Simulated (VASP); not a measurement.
Crystal: Na3Ag5Cl8.

```
Cl Ag Na
1.0
    11.01121    0.00000    0.00000
     0.00000   11.01121    0.00000
     0.00000    0.00000   11.01121
Cl Ag Na
32 20 12
Cartesian
  2.7397 10.9959 11.0087
  2.7652 10.9773 5.5088
  2.7557 5.4771 0.0162
  2.7505 5.5212 5.5128
  8.2636 11.0041 0.0117
  8.2913 0.0093 5.4760
  8.2755 5.5171 0.0192
  8.2350 5.5391 5.5224
  0.0147 2.7744 0.0190
  10.9897 2.7511 5.5061
  0.0196 8.2582 0.0164
  0.0382 8.2454 5.4855
  5.5311 2.7505 10.9959
  5.5089 2.7525 5.4953
  5.5250 8.2582 10.9668
  5.5015 8.2395 5.5351
  11.0056 10.9855 2.7062
  0.0001 10.9966 8.2802
  10.9763 5.5221 2.7622
  0.0058 5.4813 8.2761
  5.5095 10.9960 2.7538
  5.4882 0.0055 8.2768
  5.5007 5.4992 2.7241
  5.5211 5.5168 8.2617
  2.7529 2.7393 2.7660
  2.7801 2.7526 8.2754
  2.7774 8.2550 2.7536
  2.7944 8.2618 8.2436
  8.2414 2.7201 2.7708
  8.2337 2.7501 8.2740
  8.2766 8.2491 2.7555
  8.2781 8.2487 8.2753
  10.9643 0.0076 0.0121
  10.9771 5.5025 0.0247
  5.4553 0.0037 5.5395
  5.4943 5.4812 0.0031
  2.7502 8.2989 0.0214
  2.7245 8.2454 5.5137
  8.2502 2.7441 0.0328
  8.2501 2.7695 5.5303
  8.2139 8.2632 0.0141
  2.7634 10.9936 2.7853
  2.7716 0.0459 8.2539
  2.7848 5.4910 2.7381
  2.7637 5.4967 8.2576
  8.2817 5.4965 8.2720
  11.0020 2.7427 8.2338
  11.0093 8.2481 8.2598
  5.5072 2.7506 2.7577
  5.5304 2.7168 8.2568
  5.5197 8.3106 2.7739
  5.5265 8.2980 8.2269
  0.0002 0.0110 5.5044
  0.0130 5.5486 5.5020
  5.5292 0.0162 0.0340
  5.5006 5.4903 5.5408
  2.7600 2.7554 0.0281
  2.7446 2.7562 5.4705
  8.2554 8.3178 5.4983
  8.2477 0.0241 2.7453
  8.2384 0.0334 8.2463
  8.2443 5.5134 2.7482
  10.9796 2.7596 2.7685
  0.0401 8.2451 2.7709
```

| Quantity | Value |
| --- | --- |
| Program | VASP 6.6.1 |
| Task | relaxation of volume and atoms at fixed shape |
| Functional | PBEsol |
| Potentials or basis | VASP PAW PBE potentials, release 64 (Cl, Ag, Na_pv) |
| Cutoff | 600 eV |
| k mesh | 1 × 1 × 1, shifted |
| Occupations | fermi-dirac, width 0.05 eV |
| Spin | no spin polarisation |

At the start: pressure -0.3 GPa; volume 20.86 Å³/atom.

**Question.** How do energy, volume and symmetry change on relaxing?

**Answer.** Over 13 steps the energy falls by 3.9 meV/atom and the volume is 20.80 Å³/atom (-0.3 %); space group P1 (No. 1, to 0.1 Å) before and after.

The path:
```csv
step,energy change (eV),largest force (eV/Å),pressure (GPa),volume (Å³)
1,0.0000,0.3012,-0.32,1335.07
2,-0.0734,0.2540,-0.05,1326.95
3,-0.1359,0.1348,0.66,1308.44
4,-0.1869,0.0865,0.46,1315.30
5,-0.2216,0.0865,0.17,1325.59
6,-0.2228,0.0981,0.10,1327.84
7,-0.2303,0.0710,0.01,1330.31
8,-0.2354,0.0492,-0.10,1333.47
9,-0.2359,0.0441,-0.16,1334.91
10,-0.2413,0.0389,-0.06,1331.98
11,-0.2431,0.0410,0.04,1328.89
12,-0.2455,0.0356,0.03,1329.46
13,-0.2504,0.0255,-0.02,1331.19
```

Final structure:
```
Cl Ag Na
1.0
    11.00051    0.00000    0.00000
     0.00000   11.00051    0.00000
     0.00000    0.00000   11.00051
Cl Ag Na
32 20 12
Direct
  0.24496 0.99558 0.00115
  0.25306 0.99514 0.50050
  0.24796 0.50582 0.00095
  0.24986 0.50260 0.50044
  0.75225 0.99959 0.00028
  0.74957 0.00283 0.50049
  0.75139 0.50061 0.99565
  0.74962 0.49955 0.50240
  0.99493 0.25039 0.99491
  0.99736 0.24996 0.50341
  0.99885 0.75010 0.99396
  0.00100 0.75048 0.50345
  0.50543 0.25280 0.99982
  0.50511 0.24684 0.50085
  0.50136 0.74591 0.99827
  0.49700 0.75318 0.50255
  0.00356 0.99991 0.24791
  0.00555 0.00076 0.75450
  0.00311 0.49982 0.24847
  0.00365 0.49870 0.75639
  0.49410 0.00010 0.25321
  0.49446 0.00067 0.74847
  0.49446 0.50015 0.24665
  0.49785 0.49975 0.75492
  0.25385 0.24981 0.25016
  0.25249 0.25116 0.75055
  0.25781 0.74939 0.25006
  0.25167 0.74941 0.75028
  0.74531 0.25038 0.25053
  0.74858 0.25541 0.75067
  0.74728 0.74977 0.24816
  0.74970 0.74665 0.75473
  0.99848 0.99965 0.00077
  0.99933 0.50048 0.00189
  0.50101 0.99989 0.50100
  0.49976 0.49983 0.00053
  0.25041 0.75047 0.99971
  0.24912 0.74872 0.50051
  0.75021 0.25037 0.00074
  0.75071 0.25186 0.50105
  0.74982 0.74971 0.00091
  0.24918 0.99910 0.25126
  0.25008 0.99985 0.75046
  0.24912 0.49950 0.25029
  0.25101 0.50079 0.75070
  0.75131 0.50076 0.74958
  0.00061 0.24984 0.74935
  0.00149 0.74872 0.74928
  0.49938 0.25028 0.25026
  0.50049 0.25055 0.75025
  0.50217 0.75053 0.24997
  0.50034 0.74977 0.75005
  0.00249 0.00037 0.50301
  0.00091 0.50067 0.50552
  0.49794 0.99799 0.00095
  0.49882 0.50000 0.50218
  0.25027 0.25222 0.99886
  0.25281 0.24807 0.50141
  0.74729 0.75142 0.50317
  0.74709 0.00136 0.24945
  0.75009 0.00236 0.75114
  0.74701 0.49937 0.24617
  0.99944 0.24992 0.24752
  0.00607 0.74969 0.24582
```

Caveat: the PAW data sets were made with another functional, which shifts forces and pressure a little.

Run time: the PBEsol cell relaxation behind this (64 atoms in its input) needed 39 min of wall time on one NVIDIA H100 GPU, with one MPI rank of AMD EPYC 7R13 (Zen 3). The command was `mpirun -np 1 vasp_std > vasp.out`. The host and GPU were shared with other jobs, which can slow a run.
